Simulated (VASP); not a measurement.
LiNbO3:

```
Li Nb O
1.0
     2.57525    1.48682    4.62473
    -2.57525    1.48682    4.62473
     0.00000   -2.97364    4.62473
Li Nb O
2 2 6
Direct
  0.71970 0.71970 0.71970
  0.21970 0.21970 0.21970
  0.99994 0.99994 0.99994
  0.49994 0.49994 0.49994
  0.27913 0.64121 0.88835
  0.64121 0.88835 0.27913
  0.88835 0.27913 0.64121
  0.38835 0.14121 0.77913
  0.77913 0.38835 0.14121
  0.14121 0.77913 0.38835
```

* Program: VASP 6.6.1
* Task: relaxation of cell and atoms
* Functional: PBE
* Potentials or basis: VASP PAW PBE potentials, release 64 (Li_sv, Nb_sv, O)
* Cutoff: 600 eV
* k mesh: 6 × 6 × 6
* Occupations: gaussian, width 0.1 eV
* Spin: no spin polarisation

At the start: pressure 4.1 GPa; volume 10.62 Å³/atom.

**Question.** Where does the relaxation end?

**Answer.** Over 4 steps the energy falls by 2.7 meV/atom and the volume is 10.83 Å³/atom (+1.9 %); space group R3c (No. 161, to 0.1 Å) before and after.

Step by step:
```
step  energy change (eV)  largest force (eV/Å)  pressure (GPa)  volume (Å³)
   1              0.0000                0.2064            4.05       106.25
   2              0.0241                0.4697           -4.86       110.43
   3             -0.0239                0.1119            0.18       107.95
   4             -0.0270                0.0391            0.04       108.30
```

Final structure:
```cif
data_structure
_symmetry_space_group_name_H-M 'P 1'
_symmetry_Int_Tables_number 1
_cell_length_a 5.5348
_cell_length_b 5.5348
_cell_length_c 5.5348
_cell_angle_alpha 55.832
_cell_angle_beta 55.832
_cell_angle_gamma 55.832
_cell_volume 108.30
loop_
_atom_site_label
_atom_site_type_symbol
_atom_site_fract_x
_atom_site_fract_y
_atom_site_fract_z
_atom_site_occupancy
Li1 Li 0.71956 0.71956 0.71956 1
Li2 Li 0.21956 0.21956 0.21956 1
Nb1 Nb 0.99980 0.99980 0.99980 1
Nb2 Nb 0.49980 0.49980 0.49980 1
O1 O 0.27883 0.64084 0.88930 1
O2 O 0.64084 0.88930 0.27883 1
O3 O 0.88930 0.27883 0.64084 1
O4 O 0.38930 0.14084 0.77883 1
O5 O 0.77883 0.38930 0.14084 1
O6 O 0.14084 0.77883 0.38930 1
```

Caveat: the cutoff is under 1.25 times the usual one of these potentials, so pressure, stress and relaxed cells hold a basis-set (Pulay) error.

Timing: the PBE cell relaxation behind this (10 atoms in its input) needed 13 min of wall time on one MPI rank of Intel Xeon Platinum 8259CL (Skylake/Cascade Lake). Command: `mpirun -np 1 vasp_std > vasp.out`. The host was shared with other jobs, which can slow a run.
